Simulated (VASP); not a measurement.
# Al in VASP: single point with PBEsol

Aim: the single point of Al with PBEsol.

Program: VASP 6.6.1. These are calculated values, not measurements. Logs are shortened: lines on timing, memory, paths and dates and some standing lists are left out, and cuts for length are marked.

### 1 The cell of the first run

The cell holds a slab with vacuum, 8 atoms: a = 4.106 Å, b = 4.106 Å, c = 28.127 Å, α = 90.00°, β = 90.00°, γ = 90.00°.

### 2 Single point, PBEsol

INCAR reads:

```
SYSTEM = Al
ALGO = Normal ; DIPOL = 0.5 0.5 0.688
EDIFF = 1E-6 ; ENCUT = 400
GGA = PS ; GGA_COMPAT = .False.
IDIPOL = 3 ; ISIF = 2
ISMEAR = 1 ; LASPH = .True.
LCHARG = .False. ; LDIPOL = .True.
LREAL = .False. ; LWAVE = .False.
NBANDS = 22 ; NELM = 120
NELMDL = -8 ; PREC = Accurate
SIGMA = 0.1
```

KPOINTS reads:

```
k-points
0
Gamma
  8 8 1
  0 0 0
```

POSCAR reads:

```
Al
1.0
    4.1063486652      0.0000000000      0.0000000000
    0.0000000000      4.1063486652      0.0000000000
    0.0000000000      0.0000000000     28.1269461962
Al
8
Direct
    0.5000000000      0.0000000000      0.5781083935
    0.0000000000      0.5000000000      0.5781083935
    0.0000000000      1.0000000000      0.6515992890
    0.5000000000      0.5000000000      0.6535664553
    0.5000000000      1.0000000000      0.7245104751
    0.0000000000      0.5000000000      0.7245104751
    0.0000000000      1.0000000000      0.7971061741
    0.5000000000      0.5000000000      0.7970289333
```

Potentials or basis: VASP PAW PBE potentials, release 64 (Al).

Run with:

```
cat potpaw_PBE.64/Al/POTCAR > POTCAR
mpirun -np 1 vasp_std > vasp.out
```

OUTCAR:

```text
SYSTEM = Al
   EDIFF = 1E-6
   ENCUT = 400
   GGA = PS
   ISIF = 2
   ISMEAR = 1
   LASPH = .True.
   LREAL = .False.
   NELM = 120
   NELMDL = -8
   PREC = Accurate

 ion  position               nearest neighbor table
   1  0.500  0.000  0.578-   2 2.90   2 2.90   2 2.90   2 2.90   3 2.91   3 2.91   4 2.95   4 2.95

   2  0.000  0.500  0.578-   1 2.90   1 2.90   1 2.90   1 2.90   3 2.91   3 2.91   4 2.95   4 2.95

   3  0.000  0.000  0.652-   5 2.90   6 2.90   6 2.90   5 2.90   4 2.90   4 2.90   4 2.90   4 2.90
                             1 2.91   2 2.91   2 2.91   1 2.91
   4  0.500  0.500  0.654-   5 2.86   6 2.86   5 2.86   6 2.86   3 2.90   3 2.90   3 2.90   3 2.90
                             2 2.95   1 2.95   2 2.95   1 2.95
   5  0.500  0.000  0.725-   4 2.86   4 2.86   8 2.89   8 2.89   7 2.90   7 2.90   3 2.90   3 2.90
                             6 2.90   6 2.90   6 2.90   6 2.90
   6  0.000  0.500  0.725-   4 2.86   4 2.86   8 2.89   8 2.89   7 2.90   7 2.90   3 2.90   3 2.90
                             5 2.90   5 2.90   5 2.90   5 2.90
   7  0.000  0.000  0.797-   5 2.90   6 2.90   6 2.90   5 2.90   8 2.90   8 2.90   8 2.90   8 2.90

   8  0.500  0.500  0.797-   5 2.89   6 2.89   5 2.89   6 2.89   7 2.90   7 2.90   7 2.90   7 2.90

  LATTYP: Found a simple tetragonal cell.
 ALAT       =     4.1063486652
 C/A-ratio  =     6.8496244448

  Lattice vectors:

 A1 = (   4.1063486652,   0.0000000000,   0.0000000000)
 A2 = (   0.0000000000,   4.1063486652,   0.0000000000)
 A3 = (   0.0000000000,   0.0000000000,  28.1269461962)

Analysis of symmetry for initial positions (statically):
=====================================================================
 Subroutine PRICEL returns:
 Original cell was already a primitive cell.

 Routine SETGRP: Setting up the symmetry group for a
 simple tetragonal supercell.

 Subroutine GETGRP returns: Found  8 space group operations
 (whereof  8 operations were pure point group operations)
 out of a pool of 16 trial point group operations.

The static configuration has the point symmetry C_4v.

Analysis of symmetry for dynamics (positions and initial velocities):
=====================================================================
 Subroutine PRICEL returns:
 Original cell was already a primitive cell.

 Routine SETGRP: Setting up the symmetry group for a
 simple tetragonal supercell.

 Subroutine GETGRP returns: Found  8 space group operations
 (whereof  8 operations were pure point group operations)
 out of a pool of 16 trial point group operations.

The dynamic configuration has the point symmetry C_4v.

 Subroutine INISYM returns: Found  8 space group operations
 (whereof  8 operations are pure point group operations),
 and found     1 'primitive' translations

----------------------------------------------------------------------------------------

                                     Primitive cell

  volume of cell :     474.2794

  direct lattice vectors                    reciprocal lattice vectors
     4.106348665  0.000000000  0.000000000     0.243525351  0.000000000  0.000000000
     0.000000000  4.106348665  0.000000000     0.000000000  0.243525351  0.000000000
     0.000000000  0.000000000 28.126946196     0.000000000  0.000000000  0.035553095

  length of vectors
     4.106348665  4.106348665 28.126946196     0.243525351  0.243525351  0.035553095

  position of ions in fractional coordinates (direct lattice)
     0.500000000  0.000000000  0.578108394
     0.000000000  0.500000000  0.578108394
     0.000000000  0.000000000  0.651599289
     0.500000000  0.500000000  0.653566455
     0.500000000  0.000000000  0.724510475
     0.000000000  0.500000000  0.724510475
     0.000000000  0.000000000  0.797106174
     0.500000000  0.500000000  0.797028933

  ion indices of the primitive-cell ions
   primitive index   ion index
                 1           1
                 2           2
                 3           3
                 4           4
                 5           5
                 6           6
                 7           7
                 8           8

----------------------------------------------------------------------------------------

 KPOINTS: k-points

Automatic generation of k-mesh.
 Grid dimensions read from file:
 generate k-points for:    8    8    1

 Generating k-lattice:

  Cartesian coordinates                     Fractional coordinates (reciprocal lattice)
     0.030440669  0.000000000  0.000000000     0.125000000  0.000000000  0.000000000
     0.000000000  0.030440669  0.000000000     0.000000000  0.125000000  0.000000000
     0.000000000  0.000000000  0.035553095     0.000000000  0.000000000  1.000000000

  Length of vectors
     0.030440669  0.030440669  0.035553095

  Shift w.r.t. Gamma in fractional coordinates (k-lattice)
     0.000000000  0.000000000  0.000000000

 Subroutine IBZKPT returns following result:
 ===========================================

 Found     15 irreducible k-points:

 Following reciprocal coordinates:
            Coordinates               Weight
  0.000000  0.000000  0.000000      1.000000
  0.125000  0.000000  0.000000      4.000000
  0.250000  0.000000  0.000000      4.000000
  0.375000  0.000000  0.000000      4.000000
  0.500000  0.000000  0.000000      2.000000
  0.125000  0.125000  0.000000      4.000000
  0.250000  0.125000  0.000000      8.000000
  0.375000  0.125000  0.000000      8.000000
  0.500000  0.125000  0.000000      4.000000
  0.250000  0.250000  0.000000      4.000000
  0.375000  0.250000  0.000000      8.000000
  0.500000  0.250000  0.000000      4.000000
  0.375000  0.375000  0.000000      4.000000
  0.500000  0.375000  0.000000      4.000000
  0.500000  0.500000  0.000000      1.000000
   k-points           NKPTS =     15   k-points in BZ     NKDIM =     15   number of bands    NBANDS=     22
   number of dos      NEDOS =    301   number of ions     NIONS =      8
   total plane-waves  NPLWV = 150528
   dimension x,y,z NGX =    28 NGY =   28 NGZ =  192
   dimension x,y,z NGXF=    56 NGYF=   56 NGZF=  384
   ions per type =               8
   NGX,Y,Z   is equivalent  to a cutoff of  11.34, 11.34, 11.35 a.u.
   NGXF,Y,Z  is equivalent  to a cutoff of  22.67, 22.67, 22.70 a.u.
 SYSTEM =  Al
   PREC   = accura    normal or accurate (medium, high low for compatibility)
   ISTART =      0    job   : 0-new  1-cont  2-samecut
   ICHARG =      2    charge: 1-file 2-atom 10-const
   ISPIN  =      1    spin polarized calculation?
   LNONCOLLINEAR =      F non collinear calculations
   LSORBIT =      F    spin-orbit coupling
   LASPH  =      T    aspherical Exc in radial PAW
   ENCUT  =  400.0 eV  29.40 Ry    5.42 a.u.   6.70  6.70 45.87*2*pi/ulx,y,z
   NELM   =    120;   NELMIN=  2; NELMDL= -8     # of ELM steps
   EDIFF  = 0.1E-05   stopping-criterion for ELM
   LREAL  =      F    real-space projection
   EDIFFG = 0.1E-04   stopping-criterion for IOM
   NSW    =      0    number of steps for IOM
   IBRION =     -1    ionic relax: 0-MD 1-quasi-New 2-CG
   NFREE  =      0    steps in history (QN), initial steepest desc. (CG)
   ISIF   =      2    stress and relaxation
   ISYM   =      2    0-nonsym 1-usesym 2-fastsym
   POTIM  = 0.5000    time-step for ionic-motion
   TEBEG  =    0.0;   TEEND  =   0.0 temperature during run
   PSTRESS=    0.0 pullay stress
   NELECT =      24.0000    total number of electrons
   NUPDOWN=      -1.0000    fix difference up-down
   EMIN   =  10.00;   EMAX   =-10.00  energy-range for DOS
   EFERMI =   0.00;   METHOD = LEGACY
   ISMEAR =     1;   SIGMA  =   0.10  broadening in eV -4-tet -1-fermi 0-gaus
   EFERMI_NEDOS =   21; number of points for ismear=-14 and -15
   IALGO  =     38    algorithm
   IMIX   =      4    mixing-type and parameters
     AMIX     =   0.40;   BMIX     =  1.00
     AMIX_MAG =   1.60;   BMIX_MAG =  1.00
  volume/ion in A,a.u.               =      59.28       400.07
  Fermi-wavevector in a.u.,A,eV,Ry     =   0.605527  1.144281  4.988760  0.366663
  Thomas-Fermi vector in A             =   1.659284
   LORBIT       =      0    0 simple, 1 ext, 2 COOP (PROOUT), +10 PAW based schemes
   GGA     = PS    functional components
   LHFCALC =     F    Hartree Fock is set to
   AEXX    =    0.0000 exact exchange contribution
   IVDW    =     0    specifies the selected vdW correction
   LEPSILON=     F    determine dielectric tensor
   LRPA    =     F    only Hartree local field effects (RPA)
 non-spin polarized calculation
 Methfessel and Paxton  Order N= 1 SIGMA  =   0.10
  energy-cutoff  :      400.00
  volume of cell :      474.28
 maximum number of plane-waves:      8660
 NGX is ok and might be reduce to    28

 dipolmoment           0.000000      0.000000     -0.001262 electrons x Angstroem

 number of electron      23.9999999 magnetization

 dipolmoment           0.000000      0.000000      0.001569 electrons x Angstroem

 Free energy of the ion-electron system (eV)
  ---------------------------------------------------
  ext. energy  EPLUGINS =         0.00000000
  ---------------------------------------------------
  free energy    TOTEN  =       -30.28901740 eV

  energy without entropy =      -30.28602335  energy(sigma->0) =      -30.28801938

 E-fermi :  -0.9038     XC(G=0):  -3.6398

 val. band max:       -0.9218935198   @ k =   0.5000   0.2500   0.0000
 cond. band min:      -0.8461184512   @ k =   0.5000   0.5000   0.0000
 fundamental gap:      0.0757750686
 Fermi energy:        -0.9038347784

 k-point     1 :       0.0000    0.0000    0.0000
  band No.  band energies     occupation
      1     -11.2360      2.00000
      2      -9.8460      2.00000
      3      -7.7888      2.00000
      4      -5.0274      2.00000
      5      -3.2746      2.00000
      6      -3.2746      2.00000
[... 14 lines left out ...]
     21       2.6688      0.00000
     22       3.4666      0.00000
[... 327 lines left out ...]
  band No.  band energies     occupation
      1      -6.9527      2.00000
      2      -6.9166      2.00000
      3      -6.9166      2.00000
      4      -6.9133      2.00000
      5      -5.5828      2.00000
      6      -5.5699      2.00000
[... 14 lines left out ...]
     21       4.9054      0.00000
     22       4.9078      0.00000

------------------------ aborting loop because EDIFF is reached ----------------------------------------

 vacuum level on the upper side and lower side of the slab       (xc-potential included)        -0.130        -0.145

  FORCE on cell =-STRESS in cart. coord.  units (eV):
  Direction    XX          YY          ZZ          XY          YZ          ZX
  --------------------------------------------------------------------------------------
  -------------------------------------------------------------------------------------
  Total       -7.6014639     -7.6014639     -0.9310077      0.0000000      0.0000000      0.0000000
  in kB      -25.6787332    -25.6787332     -3.1450651      0.0000000      0.0000000      0.0000000
  external PRESSURE =     -18.1675105 kB  Pullay stress =       0.0000000 kB

 VOLUME and BASIS-vectors are now :
 -----------------------------------------------------------------------------
  energy-cutoff  :      400.00
  volume of cell :      474.28
      direct lattice vectors                 reciprocal lattice vectors
     4.106348665  0.000000000  0.000000000     0.243525351  0.000000000  0.000000000
     0.000000000  4.106348665  0.000000000     0.000000000  0.243525351  0.000000000
     0.000000000  0.000000000 28.126946196     0.000000000  0.000000000  0.035553095

 POSITION                                       TOTAL-FORCE (eV/Angst)
 -----------------------------------------------------------------------------------
      2.05317      0.00000     16.26042         0.000000     -0.000000      0.118448
      0.00000      2.05317     16.26042         0.000000      0.000000      0.118448
      0.00000      0.00000     18.32750         0.000000     -0.000000      0.067030
      2.05317      2.05317     18.38283         0.000000      0.000000     -0.121919
      2.05317      0.00000     20.37827         0.000000     -0.000000     -0.082238
      0.00000      2.05317     20.37827        -0.000000      0.000000     -0.082238
      0.00000      0.00000     22.42016         0.000000     -0.000000     -0.015883
      2.05317      2.05317     22.41799         0.000000     -0.000000     -0.001648
 -----------------------------------------------------------------------------------
    total drift:                               -0.000000     -0.000000     -0.000035

  FREE ENERGIE OF THE ION-ELECTRON SYSTEM (eV)
  ---------------------------------------------------
  free  energy   TOTEN  =       -30.2890173994 eV

  energy  without entropy=      -30.2860233535  energy(sigma->0) =      -30.28801938

 vacuum level on the upper side and lower side of the slab         3.384         3.368
```

Run time: 4.4 min. Hardware: 1 thread of Intel Xeon 8481C, shared host; peak memory 0.41 GiB.

Results:

| Quantity | Value |
| --- | --- |
| Free energy | -30.2890 eV |
| Largest force | 0.122 eV/Å |
| Band gap on the k mesh | zero (bands 12 and 13 overlap by 1.48 eV) |

Forces on the atoms (eV/Å):
```
Al   0.000  0.000  0.118
Al   0.000  0.000  0.118
Al   0.000  0.000  0.067
Al   0.000  0.000 -0.122
Al   0.000  0.000 -0.082
Al   0.000  0.000 -0.082
Al   0.000  0.000 -0.016
Al   0.000  0.000 -0.002
```

Levels at points of the mesh, in eV from the Fermi level:
```
           k point  band 8  band 9  band 10  band 11  band 12  band 13  band 14  band 15  band 16  band 17
(0.00, 0.00, 0.00)   -1.17   -1.13    -1.07    -1.07     0.25     0.28     0.84     0.84     1.54     2.15
(0.50, 0.00, 0.00)   -2.01   -0.36    -0.34     0.19     0.20     0.93     0.97     0.97     0.97     2.35
(0.50, 0.50, 0.00)   -4.63   -2.67    -2.67    -2.65    -2.65     0.06     0.06     0.08     0.08     2.35
```

Caveat: the PAW data sets were made with another functional, which shifts forces and pressure a little.

The gap in the log of VASP goes by the Fermi energy; the results here count the filled bands.